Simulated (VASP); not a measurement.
# HfRu3 (Pm-3m) in VASP: notebook, part 2 of 2

VASP 6.6.1.

## 5. Single point, PBEsol+D3(BJ)

This run uses another cell than the first one, of 14.48 Å³/atom.

INCAR reads:

```
SYSTEM = HfRu3
PREC     = Accurate       ! precision mode
ENCUT    = 520            ! plane-wave cutoff, eV
EDIFF    = 1E-7           ! SCF threshold, eV
ISMEAR   = -1             ! smearing method
SIGMA    = 0.05           ! smearing width, eV
LREAL    = .False.        ! projectors in reciprocal space
LASPH    = .True.         ! aspherical terms in the spheres
NELM     = 100            ! most SCF steps
ALGO     = Normal         ! electronic algorithm
ISIF     = 2              ! what is computed and relaxed
LWAVE    = .False.        ! write WAVECAR
LCHARG   = .True.         ! write CHGCAR
GGA      = PS             ! functional
IVDW     = 12             ! dispersion correction
LELF     = .True.         ! ELF
LVHAR    = .True.       
NBANDS   = 34             ! bands
```

KPOINTS reads:

```
Automatic mesh
0
Gamma
  7 7 7
  0 0 0
```

POSCAR reads:

```
HfRu3
1.0
    3.8692904746      0.0000000000      0.0000000000
    0.0000000000      3.8692904746      0.0000000000
    0.0000000000      0.0000000000      3.8692904746
Hf Ru
1 3
Direct
    0.0000000000      0.0000000000      0.0000000000
    0.0000000000      0.5000000000      0.5000000000
    0.5000000000      0.0000000000      0.5000000000
    0.5000000000      0.5000000000      0.0000000000
```

Potentials or basis: VASP PAW PBE potentials, release 64 (Hf_pv, Ru_pv).

Started as:

```console
cat potpaw_PBE.64/Hf_pv/POTCAR potpaw_PBE.64/Ru_pv/POTCAR > POTCAR
mpirun -np 1 vasp_std > vasp.out
```

OUTCAR:

```text
SYSTEM = HfRu3
   PREC = Accurate
   ENCUT = 520
   EDIFF = 1E-7
   ISMEAR = -1
   LREAL = .False.
   LASPH = .True.
   NELM = 100
   ISIF = 2
   GGA = PS
   IVDW = 12
 IVDW          = 12

 ion  position               nearest neighbor table
   1  0.000  0.000  0.000-   2 2.74   3 2.74   4 2.74   2 2.74   3 2.74   2 2.74   4 2.74   2 2.74
                             3 2.74   4 2.74   3 2.74   4 2.74
   2  0.000  0.500  0.500-   1 2.74   3 2.74   4 2.74   1 2.74   4 2.74   1 2.74   3 2.74   1 2.74
                             3 2.74   4 2.74   4 2.74   3 2.74
   3  0.500  0.000  0.500-   1 2.74   2 2.74   4 2.74   1 2.74   4 2.74   2 2.74   4 2.74   4 2.74
                             1 2.74   2 2.74   1 2.74   2 2.74
   4  0.500  0.500  0.000-   1 2.74   2 2.74   3 2.74   2 2.74   3 2.74   1 2.74   3 2.74   3 2.74
                             1 2.74   2 2.74   2 2.74   1 2.74

  LATTYP: Found a simple cubic cell.
 ALAT       =     3.8692904746

  Lattice vectors:

 A1 = (   3.8692904746,   0.0000000000,   0.0000000000)
 A2 = (   0.0000000000,   3.8692904746,   0.0000000000)
 A3 = (   0.0000000000,   0.0000000000,   3.8692904746)

Analysis of symmetry for initial positions (statically):
[... 172 lines left out ...]
 E-fermi :  10.3437     XC(G=0): -13.7811

 val. band max:       10.3305600738   @ k =   0.2857   0.0000   0.0000
 cond. band min:      10.5810869277   @ k =   0.2857   0.2857   0.2857
 fundamental gap:      0.2505268538
 Fermi energy:        10.3437035942

 k-point     1 :       0.0000    0.0000    0.0000
  band No.  band energies     occupation
      1     -32.1351      2.00000
      2     -32.1351      2.00000
      3     -32.1351      2.00000
      4     -31.7196      2.00000
      5     -31.7196      2.00000
      6     -31.7196      2.00000
[... 729 lines left out ...]
     33      15.0350      0.00000
     34      15.6627      0.00000

------------------------ aborting loop because EDIFF is reached ----------------------------------------

 Edisp (eV)   -2.45233

 E8    (eV) :    -1.7240

  FORCE on cell =-STRESS in cart. coord.  units (eV):
  Direction    XX          YY          ZZ          XY          YZ          ZX
  --------------------------------------------------------------------------------------
  -------------------------------------------------------------------------------------
  Total      -0.30707    -0.30707    -0.30707     0.00000    -0.00000    -0.00000
  in kB      -8.49284    -8.49284    -8.49284     0.00000    -0.00000    -0.00000
  external pressure =       -8.49 kB  Pullay stress =        0.00 kB

 VOLUME and BASIS-vectors are now :
 -----------------------------------------------------------------------------
  energy-cutoff  :      520.00
  volume of cell :       57.93
      direct lattice vectors                 reciprocal lattice vectors
     3.869290475  0.000000000  0.000000000     0.258445316  0.000000000  0.000000000
     0.000000000  3.869290475  0.000000000     0.000000000  0.258445316  0.000000000
     0.000000000  0.000000000  3.869290475     0.000000000  0.000000000  0.258445316

 POSITION                                       TOTAL-FORCE (eV/Angst)
 -----------------------------------------------------------------------------------
      0.00000      0.00000      0.00000         0.000000      0.000000      0.000000
      0.00000      1.93465      1.93465         0.000000      0.000000      0.000000
      1.93465      0.00000      1.93465         0.000000      0.000000      0.000000
      1.93465      1.93465      0.00000         0.000000      0.000000      0.000000
 -----------------------------------------------------------------------------------
    total drift:                                0.000000      0.000000     -0.000000

  FREE ENERGIE OF THE ION-ELECTRON SYSTEM (eV)
  ---------------------------------------------------
  free  energy   TOTEN  =       -44.2091905657 eV

  energy  without entropy=      -44.1705305001  energy(sigma->0) =      -44.18986053
```

It took 29 s on 1 thread of Intel Xeon 8481C, shared host; peak memory 0.2 GiB.

What came out:

```yaml
Free_energy: -44.2092 eV
Pressure: -0.8 GPa
Band_gap_on_the_k_mesh: zero (bands 26 and 27 overlap by 2.94 eV)
Dispersion_energy_per_atom: -0.613 eV
```

Caveat: the PAW data sets were made with another functional, which shifts forces and pressure a little; spin-orbit coupling is left out, which moves the levels of the heavy elements.

## 6. The runs side by side

```csv
task,level,cell,cutoff (eV),gap on the mesh (eV),pressure (GPa),relaxed volume (Å³/atom)
relaxation of cell and atoms,PBEsol+D4,"relaxed from a = 3.956 Å, 4 atoms",600,none,0.0,14.66
single point,PBEsol+D4,"a = 3.889 Å, 4 atoms",520,none,-0.9,-
relaxation of cell and atoms,PBEsol,"relaxed from a = 3.956 Å, 4 atoms",600,none,-0.1,14.81
single point,PBEsol+D3(BJ),"a = 3.869 Å, 4 atoms",520,none,-0.8,-
```

Alike in all rows: potentials or basis VASP PAW PBE potentials, release 64 (Hf_pv, Ru_pv); no spin polarisation; k mesh 7 × 7 × 7; smearing fermi-dirac 0.05 eV.

Caveats: the PAW data sets were made with another functional, which shifts forces and pressure a little; spin-orbit coupling is left out, which moves the levels of the heavy elements.

Total energies depend on the potentials used, so only differences within one code and one set of settings carry meaning.

The gap in the log of VASP goes by the Fermi energy; the results here count the filled bands.